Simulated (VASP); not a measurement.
The system is CdCl.

```
Cd Cl
1.0
    -3.06174    3.06174    2.83635
     3.06174   -3.06174    2.83635
     3.06174    3.06174   -2.83635
Cd Cl
2 2
Cartesian
  0.0000 0.0000 1.3435
  0.0000 3.0617 2.7617
  0.0000 3.0617 0.0000
  0.0000 0.0000 4.2545
```

The cell was generated, and may not be a known phase.

* Program: VASP 6.6.1
* Task: relaxation of cell and atoms
* Functional: PBE
* Potentials or basis: VASP PAW PBE potentials, release 64 (Cd, Cl)
* Cutoff: 500 eV
* k mesh: 4 × 4 × 4
* Occupations: gaussian, width 0.1 eV
* Spin: no spin polarisation

At the start: pressure -0.7 GPa; volume 26.59 Å³/atom.

Q: How do energy, volume and symmetry change on relaxing?

A: Over 8 steps the energy falls by 45.5 meV/atom and the volume is 29.34 Å³/atom (+10.3 %); space group I4_1md (No. 109, to 0.1 Å) before, I4_1/amd (No. 141, to 0.1 Å).

Step by step:
```
step  energy change (eV)  largest force (eV/Å)  pressure (GPa)  volume (Å³)
   1              0.0000                0.0722           -0.71       106.35
   2             -0.0772                0.1481            0.69       104.48
   3             -0.0886                0.1882            1.53       103.56
   4             -0.1322                0.1281            1.17       106.84
   5             -0.1726                0.0637            0.87       114.47
   6             -0.1732                0.0276           -0.68       119.34
   7             -0.1809                0.0431            0.04       116.90
   8             -0.1819                0.0210            0.03       117.35
```

Final structure:
```
Cd Cl
1.0
    -3.32257    3.32257    2.65748
     3.32257   -3.32257    2.65748
     3.32257    3.32257   -2.65748
Cd Cl
2 2
Direct
  0.24397 0.24397 0.00000
  0.99397 0.49397 0.50000
  0.49287 0.99287 0.50000
  0.74287 0.74287 0.00000
```

Caveat: the k points lie up to 0.38 Å⁻¹ apart in the final cell, too coarse for converged energies and pressures of a metal.

Time and hardware: the PBE cell relaxation behind this (4 atoms in its input) took 3 min of wall time on one MPI rank of Intel Xeon (Emerald Rapids). Launch command: `mpirun -np 1 vasp_std > vasp.out`. The host was shared, so the time is rough.
